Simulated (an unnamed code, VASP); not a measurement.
Zn3GeO in VASP and in the unnamed code

```
Zn Ge O
1.0
     3.76370    0.00000    0.00000
     0.00000    3.76370    0.00000
     0.00000    0.00000    4.84318
Zn Ge O
3 1 1
Direct
  0.00000 0.50000 0.51472
  0.50000 0.50000 0.11585
  0.50000 0.00000 0.51472
  0.50000 0.50000 0.70450
  0.00000 0.00000 0.99211
```

Change from the starting cell: species swapped into the CeBPt3 type (P4mm, No. 99).

Alike in both runs: task relaxation of cell and atoms; functional PBE; k mesh 4 × 4 × 4; occupations gaussian, width 0.1 eV; no spin polarisation.

|  | VASP | unnamed code |
| --- | --- | --- |
| version | VASP 6.6.1 | unnamed code |
| potentials or method | VASP PAW PBE potentials, release 64 (Zn, Ge_d, O), cutoff 600 eV | scalar-relativistic, plane waves, PAW |
| valence electrons in the cell | 56 | 56 |

VASP gave:

```
gap on the k mesh at the Fermi level, each at its own relaxed structure (eV)  : none
relaxed volume (Å³/atom)                                                      : 18.01
relaxed length of the cell vector where the two differ most in proportion (Å) : 6.196
```

Question: Which values does the unnamed code return?

Answer: gap on the k mesh at the Fermi level, each at its own relaxed structure (eV): none; relaxed volume (Å³/atom): 18.12; relaxed length of the cell vector where the two differ most in proportion (Å): 6.250.

A gap of «none» marks a metal or a gap that the smearing closes.

The k mesh is coarse, so the values compare programs but aren't converged. Noted on VASP's run: the volume moved by over 15 %.

Time and hardware:

- unnamed code: 167 s of wall time on 1 thread of an Arm Neoverse N1, started by `dft run input.yaml --threads 1 --pin off --max-ram 2560MiB --backend cpu --events-out ev --progress --plain --runs-dir out`.

Each run was timed once on a host shared with other jobs, which can slow it. The unnamed code's time covers its whole relaxation, of 16 steps. The unnamed code was a development build.
